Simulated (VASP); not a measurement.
# CrSeS in VASP: a series of runs

Aim: see how the results for CrSeS move with the level of theory and the settings. Levels: PBE, r2SCAN. Tasks: single point.

Everything below comes from runs of VASP 6.6.1. Logs are shortened: lines on timing, memory, paths and dates and some standing lists are left out, and cuts for length are marked.

**1. The cell of the first run**

The cell holds a slab with vacuum, 3 atoms: a = 3.155 Å, b = 3.155 Å, c = 29.810 Å, α = 90.00°, β = 90.00°, γ = 120.00°.

**2. Single point, PBE**

Input file INCAR:

```
SYSTEM = CrSeS
PREC     = Accurate       ! precision mode
ENCUT    = 520            ! plane-wave cutoff, eV
EDIFF    = 1E-7           ! SCF threshold, eV
ISMEAR   = -1             ! smearing method
SIGMA    = 0.02           ! smearing width, eV
LREAL    = .FALSE.        ! projectors in reciprocal space
LASPH    = .TRUE.         ! aspherical terms in the spheres
NELM     = 100            ! most SCF steps
ALGO     = Normal         ! electronic algorithm
ISIF     = 2              ! what is computed and relaxed
LWAVE    = .FALSE.        ! write WAVECAR
LCHARG   = .FALSE.        ! write CHGCAR
LDIPOL   = .TRUE.       
IDIPOL   = 3            
DIPOL    = 0.5 0.5 0.302
GGA      = PE             ! functional
NBANDS   = 19             ! bands
```

Input file KPOINTS:

```
Automatic mesh
0
G
  12 12 1
  0 0 0
```

Input file POSCAR:

```
CrSeS
1.0
    3.1546737271      0.0000000000      0.0000000000
   -1.5773368636      2.7320275884      0.0000000000
    0.0000000000      0.0000000000     29.8097977360
Cr S Se
1 1 1
Direct
    0.0000000000      0.0000000000      0.3046117972
    0.3333333333      0.6666666667      0.3508380716
    0.6666666667      0.3333333333      0.2502926069
```

Potentials or basis: VASP PAW PBE potentials, release 64 (Cr_pv, S, Se).

Launch:

```
> cat potpaw_PBE.64/Cr_pv/POTCAR potpaw_PBE.64/S/POTCAR potpaw_PBE.64/Se/POTCAR > POTCAR
> mpirun -np 1 vasp_std > vasp.out
```

OUTCAR:

```text
SYSTEM = CrSeS
   PREC = Accurate
   ENCUT = 520
   EDIFF = 1E-7
   ISMEAR = -1
   LREAL = .FALSE.
   LASPH = .TRUE.
   NELM = 100
   ISIF = 2
   GGA = PE

 ion  position               nearest neighbor table
   1  0.000  0.000  0.305-   2 2.28   2 2.28   2 2.28   3 2.44   3 2.44   3 2.44
   2  0.333  0.667  0.351-   1 2.28   1 2.28   1 2.28
   3  0.667  0.333  0.250-   1 2.44   1 2.44   1 2.44

  LATTYP: Found a hexagonal cell.
 ALAT       =     3.1546737271
 C/A-ratio  =     9.4494075504

  Lattice vectors:

 A1 = (   3.1546737271,   0.0000000000,   0.0000000000)
 A2 = (  -1.5773368636,   2.7320275884,   0.0000000000)
 A3 = (   0.0000000000,   0.0000000000,  29.8097977360)

Analysis of symmetry for initial positions (statically):
=====================================================================
 Subroutine PRICEL returns:
 Original cell was already a primitive cell.

 Routine SETGRP: Setting up the symmetry group for a
 hexagonal supercell.

 Subroutine GETGRP returns: Found  6 space group operations
 (whereof  6 operations were pure point group operations)
 out of a pool of 24 trial point group operations.

The static configuration has the point symmetry C_3v.

Analysis of symmetry for dynamics (positions and initial velocities):
=====================================================================
 Subroutine PRICEL returns:
 Original cell was already a primitive cell.

 Routine SETGRP: Setting up the symmetry group for a
 hexagonal supercell.

 Subroutine GETGRP returns: Found  6 space group operations
 (whereof  6 operations were pure point group operations)
 out of a pool of 24 trial point group operations.

The dynamic configuration has the point symmetry C_3v.

 Subroutine INISYM returns: Found  6 space group operations
 (whereof  6 operations are pure point group operations),
 and found     1 'primitive' translations

----------------------------------------------------------------------------------------

                                     Primitive cell

  volume of cell :     256.9204

  direct lattice vectors                    reciprocal lattice vectors
     3.154673727  0.000000000  0.000000000     0.316989992  0.183014257  0.000000000
    -1.577336864  2.732027588  0.000000000     0.000000000  0.366028515  0.000000000
     0.000000000  0.000000000 29.809797736     0.000000000  0.000000000  0.033546018

  length of vectors
     3.154673727  3.154673727 29.809797736     0.366028515  0.366028515  0.033546018

  position of ions in fractional coordinates (direct lattice)
     0.000000000  0.000000000  0.304611797
     0.333333333  0.666666667  0.350838072
     0.666666667  0.333333333  0.250292607

  ion indices of the primitive-cell ions
   primitive index   ion index
                 1           1
                 2           2
                 3           3

----------------------------------------------------------------------------------------

 KPOINTS: Automatic mesh

Automatic generation of k-mesh.
 Grid dimensions read from file:
 generate k-points for:   12   12    1

 Generating k-lattice:

  Cartesian coordinates                     Fractional coordinates (reciprocal lattice)
     0.026415833  0.015251188  0.000000000     0.083333333  0.000000000  0.000000000
     0.000000000  0.030502376  0.000000000     0.000000000  0.083333333  0.000000000
     0.000000000  0.000000000  0.033546018     0.000000000  0.000000000  1.000000000

  Length of vectors
     0.030502376  0.030502376  0.033546018

  Shift w.r.t. Gamma in fractional coordinates (k-lattice)
     0.000000000  0.000000000  0.000000000

 Subroutine IBZKPT returns following result:
 ===========================================

 Found     19 irreducible k-points:

 Following reciprocal coordinates:
            Coordinates               Weight
  0.000000  0.000000  0.000000      1.000000
  0.083333  0.000000  0.000000      6.000000
  0.166667  0.000000  0.000000      6.000000
  0.250000  0.000000  0.000000      6.000000
  0.333333  0.000000  0.000000      6.000000
  0.416667  0.000000  0.000000      6.000000
[... 11 lines left out ...]
  0.333333  0.250000  0.000000     12.000000
  0.333333  0.333333  0.000000      2.000000
   k-points           NKPTS =     19   k-points in BZ     NKDIM =     19   number of bands    NBANDS=     19
   number of dos      NEDOS =    301   number of ions     NIONS =      3
   total plane-waves  NPLWV = 129024
   dimension x,y,z NGX =    24 NGY =   24 NGZ =  224
   dimension x,y,z NGXF=    48 NGYF=   48 NGZF=  448
   ions per type =               1   1   1
   NGX,Y,Z   is equivalent  to a cutoff of  12.65, 12.65, 12.49 a.u.
   NGXF,Y,Z  is equivalent  to a cutoff of  25.30, 25.30, 24.98 a.u.
 SYSTEM =  CrSeS
   PREC   = accura    normal or accurate (medium, high low for compatibility)
   ISTART =      0    job   : 0-new  1-cont  2-samecut
   ICHARG =      2    charge: 1-file 2-atom 10-const
   ISPIN  =      1    spin polarized calculation?
   LNONCOLLINEAR =      F non collinear calculations
   LSORBIT =      F    spin-orbit coupling
   LASPH  =      T    aspherical Exc in radial PAW
   ENCUT  =  520.0 eV  38.22 Ry    6.18 a.u.   5.87  5.87 55.43*2*pi/ulx,y,z
   NELM   =    100;   NELMIN=  2; NELMDL= -5     # of ELM steps
   EDIFF  = 0.1E-06   stopping-criterion for ELM
   LREAL  =      F    real-space projection
   EDIFFG = 0.1E-05   stopping-criterion for IOM
   NSW    =      0    number of steps for IOM
   IBRION =     -1    ionic relax: 0-MD 1-quasi-New 2-CG
   NFREE  =      0    steps in history (QN), initial steepest desc. (CG)
   ISIF   =      2    stress and relaxation
   ISYM   =      2    0-nonsym 1-usesym 2-fastsym
   POTIM  = 0.5000    time-step for ionic-motion
   TEBEG  =    0.0;   TEEND  =   0.0 temperature during run
   PSTRESS=    0.0 pullay stress
   NELECT =      24.0000    total number of electrons
   NUPDOWN=      -1.0000    fix difference up-down
   EMIN   =  10.00;   EMAX   =-10.00  energy-range for DOS
   EFERMI =   0.00;   METHOD = LEGACY
   ISMEAR =    -1;   SIGMA  =   0.02  broadening in eV -4-tet -1-fermi 0-gaus
   EFERMI_NEDOS =   21; number of points for ismear=-14 and -15
   IALGO  =     38    algorithm
   IMIX   =      4    mixing-type and parameters
     AMIX     =   0.40;   BMIX     =  1.00
     AMIX_MAG =   1.60;   BMIX_MAG =  1.00
  volume/ion in A,a.u.               =      85.64       577.93
  Fermi-wavevector in a.u.,A,eV,Ry     =   0.742812  1.403712  7.507287  0.551770
  Thomas-Fermi vector in A             =   1.837780
   LORBIT       =      0    0 simple, 1 ext, 2 COOP (PROOUT), +10 PAW based schemes
   GGA     = PE    functional components
   LHFCALC =     F    Hartree Fock is set to
   AEXX    =    0.0000 exact exchange contribution
   IVDW    =     0    specifies the selected vdW correction
   LEPSILON=     F    determine dielectric tensor
   LRPA    =     F    only Hartree local field effects (RPA)
 non-spin polarized calculation
  energy-cutoff  :      520.00
  volume of cell :      256.92
 maximum number of plane-waves:      6960
 NGX is ok and might be reduce to    24
   NGX = 11   NGY = 11   NGZ =111

 number of electron      23.9999988 magnetization

 dipolmoment           0.000000      0.000000      0.032115 electrons x Angstroem

 Free energy of the ion-electron system (eV)
  ---------------------------------------------------
  ext. energy  EPLUGINS =         0.00000000
  ---------------------------------------------------
  free energy    TOTEN  =       -18.40606860 eV

  energy without entropy =      -18.40394528  energy(sigma->0) =      -18.40500694

 E-fermi :  -2.5009     XC(G=0):  -2.5521

 val. band max:       -2.6962774359   @ k =   0.3333   0.2500   0.0000
 cond. band min:      -2.4724155567   @ k =   0.5000   0.0000   0.0000
 fundamental gap:      0.2238618792
 Fermi energy:        -2.5008602216

 k-point     1 :       0.0000    0.0000    0.0000
  band No.  band energies     occupation
      1     -46.2045      2.00000
      2     -46.2045      2.00000
      3     -46.1089      2.00000
      4     -17.9059      2.00000
      5     -16.5647      2.00000
      6      -8.5963      2.00000
[... 11 lines left out ...]
     18       2.2061      0.00000
     19       2.2664      0.00000

 k-point     2 :       0.0833    0.0000    0.0000
  band No.  band energies     occupation
      1     -46.2106      2.00000
      2     -46.2060      2.00000
      3     -46.1077      2.00000
      4     -17.7972      2.00000
      5     -16.4947      2.00000
      6      -8.4790      2.00000
[... 11 lines left out ...]
     18       2.3507      0.00000
     19       2.4056      0.00000

 k-point     3 :       0.1667    0.0000    0.0000
  band No.  band energies     occupation
      1     -46.2274      2.00000
      2     -46.2100      2.00000
      3     -46.1047      2.00000
      4     -17.4806      2.00000
      5     -16.2945      2.00000
      6      -8.1414      2.00000
[... 11 lines left out ...]
     18       2.7593      0.00000
     19       2.8161      0.00000

 k-point     4 :       0.2500    0.0000    0.0000
  band No.  band energies     occupation
      1     -46.2503      2.00000
      2     -46.2154      2.00000
      3     -46.1004      2.00000
      4     -16.9897      2.00000
      5     -15.9961      2.00000
      6      -7.6582      2.00000
[... 297 lines left out ...]
     18       4.1848      0.00000
     19       4.3980      0.00000

 k-point    18 :       0.3333    0.2500    0.0000
  band No.  band energies     occupation
      1     -46.2792      2.00000
      2     -46.2531      2.00000
      3     -46.0905      2.00000
      4     -15.3908      2.00000
      5     -15.1232      2.00000
      6      -8.4985      2.00000
[... 11 lines left out ...]
     18       4.2183      0.00000
     19       4.4624      0.00000

 k-point    19 :       0.3333    0.3333    0.0000
  band No.  band energies     occupation
      1     -46.2691      2.00000
      2     -46.2671      2.00000
      3     -46.0899      2.00000
      4     -15.2876      2.00000
      5     -15.0552      2.00000
      6      -7.9881      2.00000
[... 11 lines left out ...]
     18       4.2303      0.00000
     19       4.8287      0.00000

------------------------ aborting loop because EDIFF is reached ----------------------------------------

 vacuum level on the upper side and lower side of the slab       (xc-potential included)         0.323        -0.339

  FORCE on cell =-STRESS in cart. coord.  units (eV):
  Direction    XX          YY          ZZ          XY          YZ          ZX
  --------------------------------------------------------------------------------------
  -------------------------------------------------------------------------------------
  Total        0.1977103      0.1977103      0.8072585     -0.0000000     -0.0000000     -0.0000000
  in kB        1.2329381      1.2329381      5.0341325     -0.0000000     -0.0000000     -0.0000000
  external PRESSURE =       2.5000029 kB  Pullay stress =       0.0000000 kB

 VOLUME and BASIS-vectors are now :
 -----------------------------------------------------------------------------
  energy-cutoff  :      520.00
  volume of cell :      256.92
      direct lattice vectors                 reciprocal lattice vectors
     3.154673727  0.000000000  0.000000000     0.316989992  0.183014257  0.000000000
    -1.577336864  2.732027588  0.000000000     0.000000000  0.366028515  0.000000000
     0.000000000  0.000000000 29.809797736     0.000000000  0.000000000  0.033546018

 POSITION                                       TOTAL-FORCE (eV/Angst)
 -----------------------------------------------------------------------------------
      0.00000      0.00000      9.08042         0.000000     -0.000000      0.089972
     -0.00000      1.82135     10.45841         0.000000     -0.000000      0.225179
      1.57734      0.91068      7.46117        -0.000000      0.000000     -0.315151
 -----------------------------------------------------------------------------------
    total drift:                               -0.000000     -0.000000     -0.000171

  FREE ENERGIE OF THE ION-ELECTRON SYSTEM (eV)
  ---------------------------------------------------
  free  energy   TOTEN  =       -18.4060686023 eV

  energy  without entropy=      -18.4039452755  energy(sigma->0) =      -18.40500694

 vacuum level on the upper side and lower side of the slab         2.666         1.991
```

Wall time 1.9 min (1 thread of Intel Xeon Platinum 8488C (Sapphire Rapids), shared host); peak memory 0.39 GiB.

Results:

| Item | Value |
| --- | --- |
| Free energy | -18.4061 eV |
| Largest force | 0.315 eV/Å |
| Band gap on the k mesh | zero (band 12 reaches -2.45 eV, above the bottom of band 13 at -2.47 eV) |

Forces on the atoms (eV/Å):
```
Cr   0.000  0.000  0.090
S    0.000  0.000  0.225
Se   0.000  0.000 -0.315
```

Levels at points of the mesh, in eV from the Fermi level:
```csv
k point,band 9,band 10,band 11,band 12,band 13,band 14,band 15,band 16
"(0.00, 0.00, 0.00)",-2.81,-0.91,-0.91,-0.57,0.71,0.71,3.02,3.02
"(0.50, 0.00, 0.00)",-3.34,-2.93,-1.42,-1.35,0.03,0.53,2.56,2.60
```

Caveat: the run has no spin polarisation. Spin polarisation is off, so any magnetic state and its effect on volume and gap are missing.

(Part 1 of 2 ends here.)
